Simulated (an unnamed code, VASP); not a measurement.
Two plane-wave programs on PtCl

```xyz
2
Lattice="0.0000 2.6277 2.6277 2.6277 0.0000 2.6277 2.6277 2.6277 0.0000" Properties=species:S:1:pos:R:3 pbc="T T T"
Pt    0.0000    0.0000    0.0000
Cl    2.6277    2.6277    2.6277
```

Alike in both runs: functional PBE; k mesh 5 × 5 × 5; occupations gaussian, width 0.2144 eV; no spin polarisation.

The unnamed code relaxed the structure, and its values are those at the end. VASP's run is a single point on that final structure, the one shown.

|  | VASP | unnamed code |
| --- | --- | --- |
| version | VASP 6.6.1 | unnamed code |
| potentials or method | VASP PAW PBE potentials, release 64 (Pt, Cl), cutoff 500 eV | PAW plane waves |
| valence electrons in the cell | 17 | 25 |

|  | VASP | unnamed code | unnamed code less VASP |
| --- | --- | --- | --- |
| gap on the k mesh at the Fermi level (eV) | none | none | - |
| pressure (GPa) | 0.0 | 0.0 | +0.02 |

A gap of «none» marks a metal or a gap that the smearing closes. With one functional, cell and mesh, what is left measures potentials, basis and numerics. VASP's potentials hold 17 valence electrons a cell and the unnamed code's 25, so a difference there can come from the potentials and not from the codes.

The k mesh is coarse, so the values compare programs but aren't converged. Spin-orbit coupling is off throughout.

How long it took:

|  | unnamed code | VASP |
| --- | --- | --- |
| wall time | 4.7 s | not given |
| run on | 1 thread | 1 core |
| processor | Arm Neoverse V2 | Intel Xeon Platinum 8375C (Ice Lake) |
| launch command | `dft run input.yaml --threads 1 --pin off --max-ram 2560MiB --backend cpu --events-out ev --progress --plain --runs-dir out` | `mpirun -np 1 vasp_std > vasp.out` |

Each run was timed once on a shared host, so it is rough. The unnamed code's time covers its whole relaxation, of 7 steps. The unnamed code was a development build.
